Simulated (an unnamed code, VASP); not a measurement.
InGaN: VASP beside the unnamed code

```
In Ga N
1.0
     3.71497    0.00000    0.00000
    -1.85748    3.21726    0.00000
     0.00000    0.00000    6.18059
In Ga N
1 1 1
Direct
  0.00000 0.00000 0.08364
  0.00000 0.00000 0.67512
  0.00000 0.00000 0.39749
```

Alike in both runs: functional PBE; k mesh 6 × 6 × 4; occupations gaussian, width 0.1 eV; no spin polarisation.

The unnamed code relaxed the structure, and its values are those at the end. VASP's run is a single point on that final structure, the one shown.

|  | VASP | unnamed code |
| --- | --- | --- |
| version | VASP 6.6.1 | unnamed code |
| potentials or method | VASP PAW PBE potentials, release 64 (In_d, Ga_d, N) | scalar-relativistic, plane waves, PAW |
| plane-wave cutoff (eV) | 520 | 420 |
| valence electrons in the cell | 31 | 31 |

The unnamed code gave:

- gap on the k mesh at the Fermi level (eV): none
- pressure (GPa): 0.1
- rms of the force components (eV/Å): 0.004

Q: Which values does VASP return?

A: gap on the k mesh at the Fermi level (eV): none; pressure (GPa): -0.1; rms of the force components (eV/Å): 0.050.

A gap of «none» marks a metal or a gap that the smearing closes. The functional is the same, so the differences come from potentials, cutoffs and numerics.

Run times:

- unnamed code: 150 s of wall time on 1 thread of an Intel Xeon at 2.5 GHz (Skylake/Cascade Lake), started by `dft run input.yaml --threads 1 --pin off --max-ram 2560MiB --backend cpu --events-out ev --progress --plain --runs-dir out`.

Each run was timed once on a host shared with other jobs, which can slow it. The unnamed code's time covers its whole relaxation, of 24 steps. The unnamed code was a development build. These times show the scale of the cost.
